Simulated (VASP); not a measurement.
# Mn (I-43m) in VASP: notebook

Runs on Mn. Level: revPBE. Tasks: single point.

Program: VASP 6.6.1. These are calculated values, not measurements. Logs are shortened: lines on timing, memory, paths and dates and some standing lists are left out, and cuts for length are marked.

## (1) The cell of the first run

The structure is cubic, space group I-43m (No. 217). Conventional cell: a = 8.707 Å, b = 8.707 Å, c = 8.707 Å, α = 90.00°, β = 90.00°, γ = 90.00°. Mn (site symmetry 3m) has 16 Mn at 2.51 to 2.83 Å within 3.3 Å. Mn (site symmetry m) has 13 Mn at 2.27 to 2.83 Å within 3.0 Å. Mn (site symmetry m) has 12 Mn at 2.18 to 2.81 Å within 2.9 Å. Mn (site symmetry -43m) has 16 Mn at 2.70 to 2.78 Å within 3.6 Å.

## (2) Single point, revPBE, collinear spin, ferrimagnetic start

The input, INCAR:

```
SYSTEM = Mn
PREC = Accurate
ENCUT = 520
EDIFF = 1E-7
ISMEAR = -1
SIGMA = 0.05
LREAL = Auto
LASPH = .TRUE.
NELM = 150
ALGO = Normal
ISIF = 2
LWAVE = .FALSE.
LCHARG = .FALSE.
ISPIN = 2
MAGMOM = 2.5 -0.8 -0.8 -0.4 -0.4 -0.4 2.5 -0.8 -0.8 -0.4 -0.4 -0.4 2.5 -0.8 -0.8 -0.4 -0.4 -0.4 3 2.5 -0.8 -0.8 -0.8 -0.8 -0.8 -0.8 -0.4 -0.4 -0.4
LORBIT = 11
LMAXMIX = 4
GGA = RE
NBANDS = 212
LUSENCCL = .FALSE.
```

The input, KPOINTS:

```
regular mesh
0
G
  3 3 3
  0 0 0
```

The input, POSCAR:

```
Mn
1.0
   -4.3536588643      4.3536588643      4.3536588643
    4.3536588643     -4.3536588643      4.3536588643
    4.3536588643      4.3536588643     -4.3536588643
Mn
29
Direct
    0.3690340205      0.0000000000      0.0000000000
    0.6118015476      0.3233079300      1.0000000000
    0.6118015476      1.0000000000      0.3233079300
    0.8045200236      0.6271864654      0.0000000000
    0.8045200236      0.0000000000      0.6271864654
    0.8226664418      0.1954799764      0.1954799764
    0.0000000000      0.3690340205      1.0000000000
    0.3233079300      0.6118015476      0.0000000000
    1.0000000000      0.6118015476      0.3233079300
    0.6271864654      0.8045200236      1.0000000000
    0.0000000000      0.8045200236      0.6271864654
    0.1954799764      0.8226664418      0.1954799764
    1.0000000000      1.0000000000      0.3690340205
    1.0000000000      0.3233079300      0.6118015476
    0.3233079300      0.0000000000      0.6118015476
    1.0000000000      0.6271864654      0.8045200236
    0.6271864654      0.0000000000      0.8045200236
    0.1954799764      0.1954799764      0.8226664418
    0.0000000000      0.0000000000      1.0000000000
    0.6309659795      0.6309659795      0.6309659795
    0.3881984524      0.3881984524      0.7115063824
    0.7115063824      0.3881984524      0.3881984524
    0.3881984524      0.7115063824      0.3881984524
    0.6766920700      0.6766920700      0.2884936176
    0.2884936176      0.6766920700      0.6766920700
    0.6766920700      0.2884936176      0.6766920700
    0.3728135346      0.3728135346      0.1773335582
    0.1773335582      0.3728135346      0.3728135346
    0.3728135346      0.1773335582      0.3728135346
```

Potentials or basis: VASP PAW PBE potentials, release 64 (Mn_pv).

On the command line:

```sh
$ cat potpaw_PBE.64/Mn_pv/POTCAR > POTCAR
$ mpirun -np 1 vasp_std > vasp.out
```

OUTCAR:

```text
SYSTEM = Mn
   PREC = Accurate
   ENCUT = 520
   EDIFF = 1E-7
   ISMEAR = -1
   LREAL = Auto
   LASPH = .TRUE.
   NELM = 150
   ISIF = 2
   ISPIN = 2
   LORBIT = 11
   GGA = RE

 ion  position               nearest neighbor table
   1  0.369  0.000  0.000-  25 2.51   2 2.51   3 2.51  18 2.67  27 2.67  11 2.67  12 2.67  16 2.67
                            29 2.67  19 2.78  17 2.81  10 2.81   6 2.81  15 2.83   8 2.83  22 2.83
   2  0.612  0.323  0.000-   4 2.27   6 2.46  17 2.46   1 2.51  21 2.57  24 2.57  22 2.59  26 2.59
                            15 2.59   9 2.59  18 2.63  27 2.63   7 2.83
   3  0.612  0.000  0.323-   5 2.27   6 2.46  10 2.46   1 2.51  23 2.57  26 2.57  24 2.59  22 2.59
                             8 2.59  14 2.59  12 2.63  29 2.63  13 2.83
   4  0.805  0.627  0.000-  10 2.18   2 2.27  12 2.41  16 2.41   9 2.46  26 2.46  24 2.63  21 2.63
                            13 2.67  20 2.67  19 2.70   7 2.81
   5  0.805  0.000  0.627-  17 2.18   3 2.27  11 2.41  18 2.41  14 2.46  24 2.46  26 2.63  23 2.63
                             7 2.67  20 2.67  19 2.70  13 2.81
   6  0.823  0.195  0.195-  28 2.18  22 2.27  10 2.41  17 2.41   2 2.46   3 2.46  14 2.63   9 2.63
                             7 2.67  13 2.67  19 2.70   1 2.81
   7  0.000  0.369  0.000-  26 2.51   8 2.51   9 2.51  18 2.67  27 2.67   5 2.67   6 2.67  17 2.67
                            28 2.67  19 2.78   4 2.81  16 2.81  12 2.81  14 2.83   2 2.83  23 2.83
   8  0.323  0.612  0.000-  10 2.27  12 2.46  16 2.46   7 2.51  21 2.57  24 2.57  23 2.59  25 2.59
                            14 2.59   3 2.59  18 2.63  27 2.63   1 2.83
   9  0.000  0.612  0.323-  11 2.27   4 2.46  12 2.46   7 2.51  22 2.57  25 2.57  24 2.59  23 2.59
[... 27 lines left out ...]
  23  0.388  0.712  0.388-  12 2.27  27 2.46  28 2.46  20 2.51  15 2.57   3 2.57   9 2.59   8 2.59
                            24 2.59  25 2.59  17 2.63   5 2.63   7 2.83
  24  0.677  0.677  0.288-  27 2.27  11 2.46   5 2.46  13 2.51   8 2.57   2 2.57   9 2.59   3 2.59
                            23 2.59  22 2.59  10 2.63   4 2.63  20 2.83
  25  0.288  0.677  0.677-  28 2.27  17 2.46  10 2.46   1 2.51   9 2.57  14 2.57   8 2.59  15 2.59
                            23 2.59  21 2.59  11 2.63  16 2.63  20 2.83
  26  0.677  0.288  0.677-  29 2.27  16 2.46   4 2.46   7 2.51   3 2.57  15 2.57  14 2.59   2 2.59
                            22 2.59  21 2.59   5 2.63  17 2.63  20 2.83
  27  0.373  0.373  0.177-  18 2.18  24 2.27  28 2.41  29 2.41  23 2.46  22 2.46   2 2.63   8 2.63
                             7 2.67   1 2.67  19 2.70  20 2.81
  28  0.177  0.373  0.373-   6 2.18  25 2.27  27 2.41  29 2.41  23 2.46  21 2.46  14 2.63   9 2.63
                             7 2.67  13 2.67  19 2.70  20 2.81
  29  0.373  0.177  0.373-  12 2.18  26 2.27  27 2.41  28 2.41  22 2.46  21 2.46  15 2.63   3 2.63
                             1 2.67  13 2.67  19 2.70  20 2.81

  LATTYP: Found a body centered cubic cell.
 ALAT       =     8.7073177286

  Lattice vectors:

 A1 = (  -4.3536588643,   4.3536588643,   4.3536588643)
 A2 = (   4.3536588643,  -4.3536588643,   4.3536588643)
 A3 = (   4.3536588643,   4.3536588643,  -4.3536588643)

Analysis of symmetry for initial positions (statically):
=====================================================================
 Subroutine PRICEL returns:
 Original cell was already a primitive cell.

[... 230 lines left out ...]
      3     -38.6697      1.00000
      4     -38.6314      1.00000
      5     -38.6314      1.00000
      6     -38.6314      1.00000
[... 801 lines left out ...]
    199      10.2359      0.00034
    200      10.2359      0.00034
 Fermi energy:         9.8364142590

 spin component 2

 k-point     1 :       0.0000    0.0000    0.0000
  band No.  band energies     occupation
      1     -38.7240      1.00000
      2     -38.6697      1.00000
      3     -38.6697      1.00000
      4     -38.6314      1.00000
      5     -38.6314      1.00000
      6     -38.6314      1.00000
[... 801 lines left out ...]
    199      10.2359      0.00034
    200      10.2359      0.00034
 [bands above 200 left out]

------------------------ aborting loop because EDIFF is reached ----------------------------------------

  FORCE on cell =-STRESS in cart. coord.  units (eV):
  Direction    XX          YY          ZZ          XY          YZ          ZX
  --------------------------------------------------------------------------------------
  -------------------------------------------------------------------------------------
  Total      -17.4412433    -17.4412433    -17.4412433      0.0000000     -0.0000000      0.0000000
  in kB      -84.6573835    -84.6573835    -84.6573835      0.0000000     -0.0000000      0.0000000
  external PRESSURE =     -84.6573835 kB  Pullay stress =       0.0000000 kB

 VOLUME and BASIS-vectors are now :
 -----------------------------------------------------------------------------
  energy-cutoff  :      520.00
  volume of cell :      330.08
      direct lattice vectors                 reciprocal lattice vectors
    -4.353658864  4.353658864  4.353658864     0.000000000  0.114845930  0.114845930
     4.353658864 -4.353658864  4.353658864     0.114845930  0.000000000  0.114845930
     4.353658864  4.353658864 -4.353658864     0.114845930  0.114845930  0.000000000

 POSITION                                       TOTAL-FORCE (eV/Angst)
 -----------------------------------------------------------------------------------
     -1.60665      1.60665      1.60665         0.279296     -0.279296     -0.279296
     -1.25600      1.25600      4.07115        -0.072430      0.072430     -0.323570
     -1.25600      4.07115      1.25600        -0.072430     -0.323570      0.072430
     -0.77205      0.77205      6.23316         0.012337     -0.012337      0.486060
     -0.77205      6.23316      0.77205         0.012337      0.486060     -0.012337
     -1.87950      3.58161      3.58161        -0.486060      0.012337      0.012337
[... 21 lines left out ...]
      2.47416      0.77205      0.77205        -0.486060     -0.012337     -0.012337
      0.77205      2.47416      0.77205        -0.012337     -0.486060     -0.012337
 -----------------------------------------------------------------------------------
    total drift:                                0.000007      0.000007      0.000007

  FREE ENERGIE OF THE ION-ELECTRON SYSTEM (eV)
  ---------------------------------------------------
  free  energy   TOTEN  =      -247.9034254522 eV

  energy  without entropy=     -247.5810319228  energy(sigma->0) =     -247.74222869

 total charge

# of ion       s       p       d       tot
------------------------------------------
    1        0.352   6.317   5.020  11.689
    2        0.405   6.380   5.103  11.887
    3        0.405   6.380   5.103  11.887
    4        0.431   6.408   5.160  11.999
    5        0.431   6.408   5.160  11.999
    6        0.431   6.408   5.160  11.999
[... 21 lines left out ...]
   28        0.431   6.408   5.160  11.999
   29        0.431   6.408   5.160  11.999
--------------------------------------------------
tot         11.781 185.010 148.218 345.008

 magnetization (x)

# of ion       s       p       d       tot
------------------------------------------
    1        0.000  -0.000   0.000   0.000
    2       -0.000  -0.000  -0.000  -0.000
    3       -0.000  -0.000  -0.000  -0.000
    4        0.000   0.000   0.000   0.000
    5        0.000   0.000   0.000   0.000
    6        0.000   0.000   0.000   0.000
[... 21 lines left out ...]
   28        0.000   0.000   0.000   0.000
   29        0.000   0.000   0.000   0.000
--------------------------------------------------
tot          0.000  -0.000  -0.000  -0.000
```

stdout:

```text
Offloading initialized ...    1 GPUs detected
 POSCAR found type information on POSCAR Mn
 POSCAR found :  1 types and      29 ions
 scaLAPACK will be used selectively (only on CPU)
 -----------------------------------------------------------------------------
|                                                                             |
|                                                                             |
|     You enforced a specific xc type in the INCAR file but a different       |
|     I HOPE YOU KNOW WHAT YOU ARE DOING!                                     |
|                                                                             |
 -----------------------------------------------------------------------------

 LDA part: xc-table for (Slater+PW92), standard interpolation
 POSCAR, INCAR and KPOINTS ok, starting setup
 FFT: planning ... GRIDC
 FFT: planning ... GRID_SOFT
 FFT: planning ... GRID
 WAVECAR not read
 entering main loop
```

Run time: 4.9 min. Hardware: 1 × NVIDIA H100 80GB with 1 thread of AMD EPYC 7R13 (Zen 3), shared host; peak memory 1.7 GiB.

Results:

| Quantity | Value |
| --- | --- |
| Free energy | -247.9034 eV |
| Pressure | -8.5 GPa |
| Largest force | 0.486 eV/Å |
| Net moment | 0.00 μB per cell |
| Valence electrons inside the program's atomic spheres | Mn 11.69, 11.89, 12.00, 11.61 (each value once) |

Forces in eV/Å, atoms in the order of the input:
```
Mn   0.279 -0.279 -0.279
Mn  -0.072  0.072 -0.324
Mn  -0.072 -0.324  0.072
Mn   0.012 -0.012  0.486
Mn   0.012  0.486 -0.012
Mn  -0.486  0.012  0.012
Mn  -0.279  0.279 -0.279
Mn   0.072 -0.072 -0.324
Mn  -0.324 -0.072  0.072
Mn  -0.012  0.012  0.486
Mn   0.486  0.012 -0.012
Mn   0.012 -0.486  0.012
Mn  -0.279 -0.279  0.279
Mn  -0.324  0.072 -0.072
Mn   0.072 -0.324 -0.072
Mn   0.486 -0.012  0.012
Mn  -0.012  0.486  0.012
Mn   0.012  0.012 -0.486
Mn   0.000  0.000  0.000
Mn   0.279  0.279  0.279
Mn  -0.072 -0.072  0.324
Mn   0.324 -0.072 -0.072
Mn  -0.072  0.324 -0.072
Mn   0.072  0.072  0.324
Mn   0.324  0.072  0.072
Mn   0.072  0.324  0.072
Mn  -0.012 -0.012 -0.486
Mn  -0.486 -0.012 -0.012
Mn  -0.012 -0.486 -0.012
```

Caveat: the cell stands under tension; the moments typed at the start vanished in this run; the PAW data sets were made with another functional, which shifts forces and pressure a little.

## (3) Single point, revPBE, collinear spin, ferrimagnetic start

The input, INCAR:

```
PREC = Accurate ; ENCUT = 520
EDIFF = 1E-7 ; ISMEAR = -1
SIGMA = 0.05 ; LREAL = Auto
LASPH = T ; NELM = 150
ALGO = Normal ; ISIF = 2
LWAVE = F ; LCHARG = T
ISPIN = 2 ; MAGMOM = 2.769 -0.746 -0.746 0.397 0.397 0.397 2.769 -0.746 -0.746 0.397 0.397 0.397 2.769 -0.746 -0.746 0.397 0.397 0.397 3.139 2.769 -0.746 -0.746 -0.746 -0.746 -0.746 -0.746 0.397 0.397 0.397
LORBIT = 11 ; LMAXMIX = 4
GGA = RE ; LELF = T
LVHAR = T ; NBANDS = 212
LUSENCCL = F
```

The input, KPOINTS:

```
regular mesh
0
Gamma
  4 4 4
```

POSCAR is that of step 2.

Potentials or basis: VASP PAW PBE potentials, release 64 (Mn_pv).

On the command line:

```sh
$ cat potpaw_PBE.64/Mn_pv/POTCAR > POTCAR
$ mpirun -np 1 vasp_std > vasp.out
```

It took 11 min on 1 × NVIDIA H100 80GB with 1 thread of AMD EPYC 7R13 (Zen 3), shared host; peak memory 1.9 GiB.

The run converged. Its results:

```yaml
Free_energy: -247.9229 eV
Pressure: -8.5 GPa
Largest_force: 0.475 eV/Å
Net_moment: 0.00 μB per cell
Valence_electrons_inside_the_program's_atomic_spheres: Mn 11.69, 11.89, 12.00, 11.62 (each value once)
```

Forces in eV/Å, atoms in the order of the input:
```
Mn   0.262 -0.262 -0.262
Mn  -0.063  0.063 -0.350
Mn  -0.063 -0.350  0.063
Mn   0.035 -0.035  0.473
Mn   0.035  0.473 -0.035
Mn  -0.473  0.035  0.035
Mn  -0.262  0.262 -0.262
Mn   0.063 -0.063 -0.350
Mn  -0.350 -0.063  0.063
Mn  -0.035  0.035  0.473
Mn   0.473  0.035 -0.035
Mn   0.035 -0.473  0.035
Mn  -0.262 -0.262  0.262
Mn  -0.350  0.063 -0.063
Mn   0.063 -0.350 -0.063
Mn   0.473 -0.035  0.035
Mn  -0.035  0.473  0.035
Mn   0.035  0.035 -0.473
Mn   0.000  0.000  0.000
Mn   0.262  0.262  0.262
Mn  -0.063 -0.063  0.350
Mn   0.350 -0.063 -0.063
Mn  -0.063  0.350 -0.063
Mn   0.063  0.063  0.350
Mn   0.350  0.063  0.063
Mn   0.063  0.350  0.063
Mn  -0.035 -0.035 -0.473
Mn  -0.473 -0.035 -0.035
Mn  -0.035 -0.473 -0.035
```

Levels at points of the mesh, in eV from the Fermi level:
Spin up:
| k point | band 187 | band 188 | band 189 | band 190 | band 191 | band 192 |
| --- | --- | --- | --- | --- | --- | --- |
| (0.00, 0.00, 0.00) | -0.20 | -0.13 | -0.13 | -0.13 | 0.01 | 0.01 |
| (0.50, 0.00, 0.00) | -0.13 | -0.10 | -0.01 | 0.17 | 0.17 | 0.21 |
| (0.50, 0.50, 0.50) | -0.05 | -0.05 | 0.01 | 0.01 | 0.01 | 0.24 |
Spin down:
```
           k point  band 186  band 187  band 188  band 189  band 190  band 191  band 192  band 193
(0.00, 0.00, 0.00)     -0.20     -0.20     -0.13     -0.13     -0.13      0.01      0.01      0.19
(0.50, 0.00, 0.00)     -0.14     -0.13     -0.10     -0.01      0.17      0.17      0.21      0.26
(0.50, 0.50, 0.50)     -0.05     -0.05     -0.05      0.01      0.01      0.01      0.24      0.24
```

Caveat: the cell stands under tension; the moments typed at the start vanished in this run; the PAW data sets were made with another functional, which shifts forces and pressure a little.
